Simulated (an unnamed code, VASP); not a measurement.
## AlN: VASP beside the unnamed code

```
Al N
1.0
     4.37714    0.00000    0.00000
     0.00000   -4.37714    0.00000
     0.00000    0.00000   -4.37714
Al N
4 4
Direct
  0.89823 0.08636 0.89823
  0.50000 0.50000 0.00000
  0.50000 0.00000 0.50000
  0.00000 0.50000 0.50000
  0.75000 0.75000 0.75000
  0.25000 0.25000 0.75000
  0.25000 0.75000 0.25000
  0.75000 0.25000 0.25000
```

Alike in both runs: task single point; functional PBEsol; k mesh 6 × 6 × 6; occupations gaussian, width 0.05 eV; no spin polarisation.

```csv
,VASP,unnamed code
version,VASP 6.6.1,unnamed code
potentials or method,"VASP PAW PBE potentials, release 64 (Al, N)","scalar-relativistic, plane waves, PAW"
plane-wave cutoff (eV),520,420
valence electrons in the cell,32,32
```

```csv
,VASP,unnamed code,unnamed code less VASP
gap on the k mesh at the Fermi level (eV),none,none,-
pressure (GPa),7.0,6.9,-0.09
"traceless stress, the component that is largest in VASP (GPa)",2.52,2.50,-0.023
rms of the force components (eV/Å),1.919,1.918,-0.0018
```

VASP's potentials were made for PBE, not for PBEsol, and the unnamed code warns of the same on its side. Atom by atom the forces differ by 0.012 eV/Å (rms over components). A gap of «none» marks a metal or a gap that the smearing closes.

Cost of the runs:

- unnamed code: 17 s of wall time on 2 threads of an Intel Xeon at 2.5 GHz (Skylake/Cascade Lake), started by `dft run input.yaml --threads 2 --pin off --max-ram 4096MiB --backend cpu --events-out ev --progress --plain --runs-dir out`.

Each run was timed once on a shared host, so it is rough. A time includes anything else that the run computed. The unnamed code was a development build. These times show the scale of the cost.
